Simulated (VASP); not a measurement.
# Lu: single point with PBEsol

Lu:

```
Lu
1.0
     0.00000    2.40042    2.40042
     2.40042    0.00000    2.40042
     2.40042    2.40042    0.00000
Lu
1
Direct
  0.00000 0.00000 0.00000
```

This isn't the form of Lu at room conditions, which is hcp.

- Program: VASP 6.6.1
- Task: single point
- Functional: PBEsol
- Potentials or basis: VASP PAW PBE potentials, release 64 (Lu)
- Cutoff: 600 eV
- k mesh: 12 × 12 × 12
- Occupations: fermi-dirac, width 0.0555 eV
- Spin: no spin polarisation
- Dipole correction: no
- Further INCAR settings: ALGO = Normal; EDIFF = 1e-06; NBANDS = 18

```
Pressure               : -0.6 GPa
Band gap on the k mesh : zero (an odd number of electrons rules out a gap without spin polarisation)
```

Levels at points of the mesh, in eV from the Fermi level:
```tsv
k point	band 9	band 10	band 11	band 12	band 13	band 14	band 15	band 16
(0.00, 0.00, 0.00)	-4.87	-4.78	-4.78	-4.78	2.27	2.27	2.27	4.80
(0.50, 0.00, 0.00)	-4.80	-4.80	-4.78	-2.69	0.48	2.05	2.05	6.68
(0.50, 0.50, 0.00)	-4.81	-4.81	-4.81	-2.17	-0.94	2.15	6.70	7.24
```

Run time: 34 s on 1 thread of Intel Xeon 8481C, on a shared host, peak memory 0.2 GiB.

Caveat: the PAW data sets were made with another functional, which shifts forces and pressure a little; spin-orbit coupling is left out, which moves the levels of the heavy elements.
